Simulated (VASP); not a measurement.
Here is a VASP 6.6.1 calculation.

Contents of INCAR:

```
PREC = Accurate
ENCUT = 600
EDIFF = 1E-6
ISMEAR = 0
SIGMA = 0.1
LREAL = F
LASPH = T
NELM = 100
ALGO = Normal
ISIF = 3
LWAVE = F
LCHARG = F
GGA = PE
IBRION = 2
NSW = 90
EDIFFG = -0.04
```

File KPOINTS:

```
Automatic mesh
0
Gamma
  6 6 6
```

Contents of POSCAR:

```
BAs
1.0
    0.0000000000      3.0737696081      3.0737696081
    3.0737696081      0.0000000000      3.0737696081
    3.0737696081      3.0737696081      0.0000000000
B As
2 2
Direct
    0.5000000000      0.5000000000      0.5000000000
    0.7500000000      0.7500000000      0.7500000000
    0.0000000000      0.0000000000      0.0000000000
    0.2500000000      0.2500000000      0.2500000000
```

Potentials or basis: VASP PAW PBE potentials, release 64 (B, As).

Command:

```console
$ cat potpaw_PBE.64/B/POTCAR potpaw_PBE.64/As/POTCAR > POTCAR
$ mpirun -np 1 vasp_std > vasp.out
```

Q: What does it give for the band gap on the k mesh?

A: Zero (bands 8 and 9 overlap by 5.10 eV).

Q: What does it give for the space group after relaxing (to 0.1 Å)?

A: Fd-3m (No. 227).

Q: What does it give for the relaxed cell?

A: a = 4.246 Å, b = 4.246 Å, c = 4.246 Å, α = 60.00°, β = 60.00°, γ = 60.00°.

Q: Estimate the relaxed volume.

A: 13.53 Å³/atom.

Step by step:
| step | energy change (eV) | largest force (eV/Å) | pressure (GPa) | volume (Å³) |
| --- | --- | --- | --- | --- |
| 1 | 0.0000 | 0.0000 | -5.31 | 58.08 |
| 2 | -0.0674 | 0.0000 | 0.23 | 54.13 |

Caveat: the highest band is partly filled, so the run has too few bands.

The PBE cell relaxation behind this (4 atoms in its input) needed 18 s of wall time on one MPI rank of AMD EPYC 9R45 (Zen 5). The host was shared with other jobs.
